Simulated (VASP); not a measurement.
Here is a VASP 6.6.1 calculation.

INCAR

```
PREC     = Accurate       # precision mode
ENCUT    = 520            # plane-wave cutoff, eV
EDIFF    = 1E-6           # SCF threshold, eV
ISMEAR   = -1             # smearing method
SIGMA    = 0.01           # smearing width, eV
LREAL    = Auto         
LASPH    = T              # aspherical terms in the spheres
NELM     = 120            # most SCF steps
ALGO     = Normal         # electronic algorithm
ISIF     = 2              # what is computed and relaxed
LWAVE    = F              # write WAVECAR
LCHARG   = F              # write CHGCAR
GGA      = PE             # functional
NELECT   = 132.0        
NBANDS   = 88             # bands
GGA_COMPAT= F
```

The input KPOINTS:

```
regular mesh
0
Gamma
  1 1 1
```

File POSCAR:

```
Si15SnC15
1.0
    6.1879230300      0.0000000600      0.0000000000
   -3.0939615600      5.3588985100      0.0000000000
    0.0000000000      0.0000000000     10.1287833600
Si Sn C
15 1 15
Direct
    0.3354975553      0.1680289295      0.9423372641
    0.0042222931      0.0093886831      0.7235101926
   -0.0042135976     -0.0074905318      0.1818208500
    0.3333034020      0.6675418415      0.9398181066
    0.1808982159      0.8162791255      0.4290169752
    0.0032409664      0.5104778519      0.6950616624
   -0.0039784130      0.4948354583      0.1839194239
    0.8315954705      0.1680294838      0.9423374615
    0.6700375687      0.3410126085      0.4375561055
    0.4998093947      0.0005562654      0.6915628216
    0.5003786732      0.0016977313      0.1877203740
    0.8329237220      0.6667797390      0.9405968774
    0.6344380280      0.8162802400      0.4290131248
    0.5063087669      0.5104774730      0.6950576145
    0.4978813325      0.4948330268      0.1839179429
    0.1428147674      0.2865555279      0.4431528290
    0.3384358872      0.1732113377      0.7502481522
    0.1616339164      0.3241815435      0.2274641404
   -0.0017212791     -0.0024984612     -0.0034774167
    0.3348217660      0.6705743677      0.7502535823
    0.1654613641      0.8282521085      0.2461709281
   -0.0118123308      0.5161431954      0.5095027524
   -0.0015538453      0.5006484066     -0.0034195617
    0.8338368246      0.1732122652      0.7502496331
    0.6667246726      0.3343832612      0.2504060863
    0.5013507580      0.0036438402      0.4999357593
    0.5001234633      0.0011821403      0.0005062800
    0.8387075679      0.6783354719      0.7523769370
    0.6618513882      0.8282563949      0.2461705332
    0.5270298834      0.5161484143      0.5094973223
    0.5012726488      0.5006512000     -0.0034187719
```

Potentials or basis: VASP PAW PBE potentials, release 64 (Si, Sn_d, C).

Command:

```console
$ cat potpaw_PBE.64/Si/POTCAR potpaw_PBE.64/Sn_d/POTCAR potpaw_PBE.64/C/POTCAR > POTCAR
$ mpirun -np 1 vasp_gam > vasp.out
```

Question: Predict the largest force.

Answer: 0.028 eV/Å.

Forces on the atoms (eV/Å):
```
Si  -0.001  0.000  0.001
Si   0.001  0.010  0.013
Si   0.000  0.001 -0.009
Si   0.000  0.001  0.002
Si   0.011 -0.006  0.007
Si   0.000 -0.006 -0.005
Si   0.001 -0.003 -0.009
Si   0.001  0.000  0.001
Si   0.000 -0.005  0.017
Si   0.000  0.004  0.010
Si   0.000 -0.013 -0.002
Si  -0.002  0.009 -0.001
Si  -0.012 -0.005  0.008
Si   0.000 -0.006 -0.003
Si  -0.001 -0.003 -0.009
Sn  -0.005  0.016  0.004
C   -0.011 -0.008 -0.005
C   -0.002  0.003 -0.004
C    0.004 -0.003  0.005
C   -0.002 -0.003 -0.008
C   -0.002  0.016 -0.006
C   -0.011 -0.008 -0.003
C    0.006  0.005  0.013
C    0.011 -0.004 -0.006
C    0.004  0.005 -0.003
C    0.000  0.027 -0.006
C    0.004 -0.007  0.004
C   -0.001 -0.022 -0.005
C    0.003  0.016 -0.009
C    0.007 -0.008  0.000
C   -0.005  0.000  0.008
```

Caveat: the k points lie up to 1.17 Å⁻¹ apart; the cell carries a net charge on a neutralising background, which shifts energy and pressure.

The PBE single point behind this (31 atoms in its input) took 2.7 min on one MPI rank of Intel Xeon 8259CL. The host was shared with other jobs.
